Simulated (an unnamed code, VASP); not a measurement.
**SnTe in VASP and in the unnamed code**

```
Sn Te
1.0
     4.03944    0.00000    0.00000
    -2.01972    3.49826    0.00000
     0.00000    0.00000    8.65168
Sn Te
1 1
Cartesian
  0.0000 0.0000 4.3258
  0.0000 0.0000 0.0000
```

Alike in both runs: task relaxation of cell and atoms; functional PBE; k mesh 6 × 6 × 2; occupations gaussian, width 0.1 eV; no spin polarisation.

|  | VASP | unnamed code |
| --- | --- | --- |
| version | VASP 6.6.1 | unnamed code |
| potentials or method | VASP PAW PBE potentials, release 64 (Sn_d, Te), cutoff 600 eV | scalar-relativistic, plane waves, PAW |
| valence electrons in the cell | 20 | 30 |

|  | VASP | unnamed code | unnamed code less VASP |
| --- | --- | --- | --- |
| gap on the k mesh at the Fermi level, each at its own relaxed structure (eV) | none | none | - |
| relaxed volume (Å³/atom) | 31.09 | 31.07 | -0.016 |
| relaxed length of the cell vector where the two differ most in proportion (Å) | 3.230 | 3.229 | -0.0012 |

A gap of «none» marks a metal or a gap that the smearing closes. VASP's potentials hold 20 valence electrons a cell and the unnamed code's 30, so a difference there can come from the potentials and not from the codes.

The k mesh is coarse, so the values compare programs but aren't converged. Neither program's run includes spin-orbit coupling. Noted on VASP's run: the volume moved by over 15 %.

Run times:

|  | VASP | unnamed code |
| --- | --- | --- |
| wall time | not given | 17 s |
| run on | 1 core | 1 thread |
| processor | Intel Xeon Platinum 8488C (Sapphire Rapids) | Arm Neoverse V1 |
| launch command | `mpirun -np 1 vasp_std > vasp.out` | `dft run input.yaml --threads 1 --pin off --max-ram 2560MiB --backend cpu --events-out ev --progress --plain --runs-dir out` |

Each time is that of a single run on a shared host, so it is rough. The unnamed code's time covers its whole relaxation, of 8 steps. The unnamed code was a development build.
